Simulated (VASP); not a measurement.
# MoS2 (P6_3/mmc) in VASP: notebook, part 2 of 2

VASP 6.6.1. Earlier steps stand in the parts before.

## Step 4: Relaxation of cell and atoms, PBEsol, target pressure 20 GPa, at which the enthalpy is minimised

This run uses another cell than the first one, of 17.86 Å³/atom.

INCAR reads:

```
ALGO = Normal
EDIFF = 1E-6
EDIFFG = -0.01
ENCUT = 600
GGA = PS
IBRION = 2
ISIF = 3
ISMEAR = -1
LASPH = True
LCHARG = False
LREAL = False
LWAVE = False
NELM = 80
NSW = 60
PREC = Accurate
PSTRESS = 200.0
SIGMA = 0.05
```

KPOINTS reads:

```
k-points
0
Gamma
  10 10 3
```

POSCAR reads:

```
MoS2
1.0
    3.1690000000      0.0000000000      0.0000000000
   -1.5845000000      2.7444345046      0.0000000000
    0.0000000000      0.0000000000     12.3240000000
Mo S
2 4
Direct
    0.6666666667      0.3333333333      0.7500000000
    0.3333333333      0.6666666667      0.2500000000
    0.6666666667      0.3333333333      0.3770000000
    0.3333333333      0.6666666667      0.8770000000
    0.6666666667      0.3333333333      0.1230000000
    0.3333333333      0.6666666667      0.6230000000
```

Run with:

```sh
cat potpaw_PBE.64/Mo_sv/POTCAR potpaw_PBE.64/S/POTCAR > POTCAR
mpirun -np 1 vasp_std > vasp.out
```

Wall time 12 min (1 thread of Intel Xeon 6975P-C (Granite Rapids), shared host); peak memory 0.32 GiB.

Results (log left out):

- Free energy: -45.9964 eV
- Relaxed volume: 14.36 Å³/atom
- Relaxed cell: a = 3.011 Å, b = 3.011 Å, c = 10.975 Å, α = 90.00°, β = 90.00°, γ = 120.00°
- Space group after relaxing (to 0.1 Å): P6_3/mmc (No. 194)
- Energy change on relaxing (the run minimises the enthalpy): +147.4 meV/atom
- Ionic steps: 14
- Pressure after relaxing: 20.0 GPa
- Largest force after relaxing: 0.004 eV/Å
- Band gap on the k mesh: 0.01 eV (least direct gap 1.47 eV)

Forces on the atoms (eV/Å):
```
Mo   0.000  0.000  0.000
Mo   0.000  0.000  0.000
S    0.000  0.000 -0.004
S    0.000  0.000 -0.004
S    0.000  0.000  0.004
S    0.000  0.000  0.004
```

Stress tensor (GPa, compression positive):
```
19.97  0.00  0.00
 0.00 19.97  0.00
 0.00  0.00 20.07
```

The path:
| step | energy change (eV) | largest force (eV/Å) | pressure (GPa) | volume (Å³) |
| --- | --- | --- | --- | --- |
| 1 | 0.0000 | 0.3125 | -2.99 | 107.18 |
| 2 | 10.2924 | 10.9806 | 135.78 | 72.14 |
| 3 | 0.4025 | 1.6645 | 16.62 | 96.45 |
| 4 | 0.4986 | 1.8606 | 18.71 | 95.59 |
| 5 | 0.5369 | 1.9355 | 19.51 | 95.28 |
| 6 | 0.6751 | 0.8127 | 19.99 | 90.78 |
| 7 | 0.8923 | 0.2979 | 20.62 | 88.67 |
| 8 | 0.8537 | 0.0139 | 19.67 | 86.73 |
| 9 | 0.9253 | 0.1904 | 19.75 | 85.88 |
| 10 | 0.9326 | 0.2041 | 19.76 | 85.83 |
| 11 | 0.9531 | 0.2291 | 22.22 | 85.67 |
| 12 | 0.9383 | 0.0028 | 20.91 | 85.75 |
| 13 | 0.8298 | 0.0113 | 19.03 | 86.62 |
| 14 | 0.8847 | 0.0044 | 20.01 | 86.17 |

Final structure:
```
Mo S
1.0
     3.01094    0.00000    0.00000
    -1.50547    2.60755    0.00000
     0.00000    0.00000   10.97511
Mo S
2 4
Cartesian
  1.5055 0.8692 8.2313
  0.0000 1.7384 2.7438
  1.5055 0.8692 4.3166
  0.0000 1.7384 9.8042
  1.5055 0.8692 1.1709
  0.0000 1.7384 6.6585
```

Levels at points of the mesh, in eV from the valence-band top:
```csv
k point,band 22,band 23,band 24,band 25,band 26,band 27,band 28,band 29,band 30,band 31
"(0.00, 0.00, 0.00)",-2.40,-2.40,-2.34,-0.57,0.00,1.75,1.88,1.88,1.98,1.98
"(0.50, 0.00, 0.00)",-3.10,-2.42,-2.25,-1.92,-1.53,1.65,1.69,1.78,2.49,2.54
```

Caveat: the cell is relaxed towards a set pressure, so the run minimises the enthalpy, not the energy; the volume moved by over 15 % at a fixed basis, so the end points are rough; the smearing spreads over this small gap; the PAW data sets were made with another functional, which shifts forces and pressure a little.

## Step 5: Relaxation of cell and atoms, PBEsol, target pressure 30 GPa, at which the enthalpy is minimised

This run uses another cell than the first one, of 17.86 Å³/atom.

INCAR reads:

```
SYSTEM = MoS2
ALGO     = Normal         ! electronic algorithm
EDIFF    = 1E-7           ! SCF threshold, eV
EDIFFG   = -0.01          ! ionic threshold
ENCUT    = 600            ! plane-wave cutoff, eV
GGA      = PS             ! functional
IBRION   = 2              ! ionic algorithm
ISIF     = 3              ! what is computed and relaxed
ISMEAR   = -1             ! smearing method
LASPH    = .True.         ! aspherical terms in the spheres
LCHARG   = .False.        ! write CHGCAR
LREAL    = .False.        ! projectors in reciprocal space
LWAVE    = .False.        ! write WAVECAR
NELM     = 80             ! most SCF steps
NSW      = 60             ! ionic steps
PREC     = Accurate       ! precision mode
PSTRESS  = 300.0        
SIGMA    = 0.05           ! smearing width, eV
```

KPOINTS reads:

```
k-points
0
Gamma
  10 10 3
  0 0 0
```

POSCAR is that of step 4.

Run with:

```sh
cat potpaw_PBE.64/Mo_sv/POTCAR potpaw_PBE.64/S/POTCAR > POTCAR
mpirun -np 1 vasp_std > vasp.out
```

It took 14 min on 1 thread of Intel Xeon 6975P-C (Granite Rapids), shared host; peak memory 0.34 GiB.

It converged, with:

| Property | Result |
| --- | --- |
| Free energy | -45.3088 eV |
| Relaxed volume | 13.62 Å³/atom |
| Relaxed cell | a = 2.962 Å, b = 2.962 Å, c = 10.754 Å, α = 90.00°, β = 90.00°, γ = 120.00° |
| Space group after relaxing (to 0.1 Å) | P6_3/mmc (No. 194) |
| Energy change on relaxing (the run minimises the enthalpy) | +262.0 meV/atom |
| Ionic steps | 15 |
| Pressure after relaxing | 30.1 GPa |
| Largest force after relaxing | 0.005 eV/Å |
| Band gap on the k mesh | zero (bands 26 and 27 overlap by 0.25 eV) |

Forces in eV/Å, atoms in the order of the input:
```
Mo   0.000  0.000  0.000
Mo   0.000  0.000  0.000
S    0.000  0.000  0.005
S    0.000  0.000  0.005
S    0.000  0.000 -0.005
S    0.000  0.000 -0.005
```

Step by step:
| step | energy change (eV) | largest force (eV/Å) | pressure (GPa) | volume (Å³) |
| --- | --- | --- | --- | --- |
| 1 | 0.0000 | 0.3126 | -2.97 | 107.18 |
| 2 | 26.3006 | 20.5483 | 295.09 | 59.67 |
| 3 | 0.6745 | 2.1651 | 22.23 | 94.10 |
| 4 | 0.9269 | 2.5753 | 26.78 | 92.48 |
| 5 | 1.0901 | 2.8178 | 29.50 | 91.56 |
| 6 | 1.3606 | 1.0451 | 30.41 | 85.55 |
| 7 | 1.7314 | 0.3618 | 31.60 | 83.20 |
| 8 | 1.5770 | 0.2495 | 28.75 | 81.80 |
| 9 | 1.6057 | 0.3422 | 28.61 | 81.61 |
| 10 | 1.8702 | 0.5210 | 36.45 | 80.33 |
| 11 | 1.6785 | 0.0643 | 31.14 | 81.18 |
| 12 | 1.5426 | 0.0102 | 29.53 | 81.89 |
| 13 | 1.5818 | 0.0266 | 30.01 | 81.68 |
| 14 | 1.5764 | 0.0085 | 30.04 | 81.71 |
| 15 | 1.5723 | 0.0054 | 30.06 | 81.73 |

Final structure:
```
Mo S
1.0
     2.96232    0.00000    0.00000
    -1.48116    2.56544    0.00000
     0.00000    0.00000   10.75412
Mo S
2 4
Direct
  0.66667 0.33333 0.75000
  0.33333 0.66667 0.25000
  0.66667 0.33333 0.39670
  0.33333 0.66667 0.89670
  0.66667 0.33333 0.10330
  0.33333 0.66667 0.60330
```

Levels at points of the mesh, in eV from the Fermi level:
```csv
k point,band 22,band 23,band 24,band 25,band 26,band 27,band 28,band 29,band 30,band 31
"(0.00, 0.00, 0.00)",-2.48,-2.22,-2.22,-0.20,0.24,1.79,2.04,2.04,2.17,2.17
"(0.50, 0.00, 0.00)",-3.06,-2.44,-2.22,-1.90,-1.27,1.80,1.95,2.10,2.66,2.87
```

Caveat: the cell is relaxed towards a set pressure, so the run minimises the enthalpy, not the energy; the volume moved by over 15 % at a fixed basis, so the end points are rough; the PAW data sets were made with another functional, which shifts forces and pressure a little.

## Step 6: Single point, PBE+D4

This run uses another cell than the first one, of 18.58 Å³/atom.

INCAR reads:

```
PREC = Accurate
ENCUT = 520
EDIFF = 1E-6
ISMEAR = -1
SIGMA = 0.05
LREAL = False
LASPH = True
NELM = 100
ALGO = Normal
ISIF = 2
LWAVE = False
LCHARG = False
GGA = PE
IVDW = 13
NBANDS = 35
```

KPOINTS reads:

```
Automatic mesh
0
Gamma
  10 10 3
```

Changes to POSCAR since step 5:

```diff
@@ -2,5 +2,5 @@
 1.0
-    3.1690000000      0.0000000000      0.0000000000
-   -1.5845000000      2.7444345046      0.0000000000
-    0.0000000000      0.0000000000     12.3240000000
+    3.2107021507      0.0000000000      0.0000000000
+   -1.6053510754      2.7805496265      0.0000000000
+    0.0000000000      0.0000000000     12.4861764927
 Mo S
```

Potentials or basis: VASP PAW PBE potentials, release 64 (Mo_sv, S).

Run with:

```sh
cat potpaw_PBE.64/Mo_sv/POTCAR potpaw_PBE.64/S/POTCAR > POTCAR
mpirun -np 1 vasp_std > vasp.out
```

Run time: 65 s. Hardware: 1 thread of AMD EPYC 9R45 (Zen 5), shared host; peak memory 0.23 GiB.

It converged, with:

```yaml
Free_energy: -46.0448 eV
Pressure: -6.9 GPa
Largest_force: 0.680 eV/Å
Band_gap_on_the_k_mesh: 0.97 eV (least direct gap 1.77 eV)
Dispersion_energy_per_atom: -0.409 eV
```

Forces in eV/Å, atoms in the order of the input:
```
Mo   0.000  0.000  0.000
Mo   0.000  0.000  0.000
S    0.000  0.000 -0.680
S    0.000  0.000 -0.680
S    0.000  0.000  0.680
S    0.000  0.000  0.680
```

Stress tensor (GPa, compression positive):
```
-6.81  0.00  0.00
 0.00 -6.81  0.00
 0.00  0.00 -7.18
```

Levels at points of the mesh, in eV from the valence-band top:
```
           k point  band 23  band 24  band 25  band 26  band 27  band 28  band 29  band 30
(0.00, 0.00, 0.00)    -2.00    -1.15    -1.01     0.00     2.05     2.05     2.08     2.08
(0.50, 0.00, 0.00)    -1.66    -1.47    -1.29    -1.17     1.56     1.60     1.94     2.17
```

Caveat: the cell stands under tension. Expect the measured gap to be larger: semilocal functionals such as PBE lack the derivative discontinuity.

## Step 7: Overview

```csv
task,level,cell,cutoff (eV),gap on the mesh (eV),pressure (GPa),largest force (eV/Å)
single point,PBEsol,"a = 3.124, b = 3.124, c = 12.011 Å, angles 90.0, 90.0, 120.0°, 6 atoms, atomic positions A",520,0.76,2.0,-
single point,PBEsol,"a = 3.141, b = 3.141, c = 12.577 Å, angles 90.0, 90.0, 120.0°, 6 atoms, atomic positions B",520,1.04,0.0,-
relaxation of cell and atoms,PBEsol,"relaxed to 20 GPa from a = 3.169, b = 3.169, c = 12.324 Å, angles 90.0, 90.0, 120.0°, 6 atoms, atomic positions C",600,0.01,20.0,-
relaxation of cell and atoms,PBEsol,"relaxed to 30 GPa from a = 3.169, b = 3.169, c = 12.324 Å, angles 90.0, 90.0, 120.0°, 6 atoms, atomic positions C",600,none,30.1,0.01
single point,PBE+D4,"a = 3.211, b = 3.211, c = 12.486 Å, angles 90.0, 90.0, 120.0°, 6 atoms, atomic positions C",520,0.97,-6.9,0.68
```

Alike in all rows: potentials or basis VASP PAW PBE potentials, release 64 (Mo_sv, S); no spin polarisation; k mesh 10 × 10 × 3; smearing fermi-dirac 0.05 eV.

Caveats: the PAW data sets were made with another functional, which shifts forces and pressure a little (at least some runs); this functional lacks dispersion, which binds layers or chains, so the pressure and a relaxed spacing across them are unreliable (at least some runs); the cell is relaxed towards a set pressure, so the run minimises the enthalpy, not the energy (at least some runs); the volume moved by over 15 % at a fixed basis, so the end points are rough (at least some runs); the smearing spreads over this small gap (at least some runs); the cell stands under tension (at least some runs).

Total energies depend on the potentials used, so only differences within one code and one set of settings carry meaning.

## Step 8: How close it comes

Step 3. Measured gap of MoS2: 1.3 eV (indirect; 300 K; “Multiwavelength excitation Raman Scattering Analysis of bulk and 2 dimensional MoS2: Vibrational properties of atomically thin MoS2 layers”, 2015, arxiv:1506.03228). This calculation gives 1.04 eV (-0.26 eV). Spin-orbit coupling on Mo is left out. The value is that of PBEsol on a finite k mesh, which can miss the band edges, without temperature or zero-point motion. Semilocal functionals fall short of measured gaps as a rule.
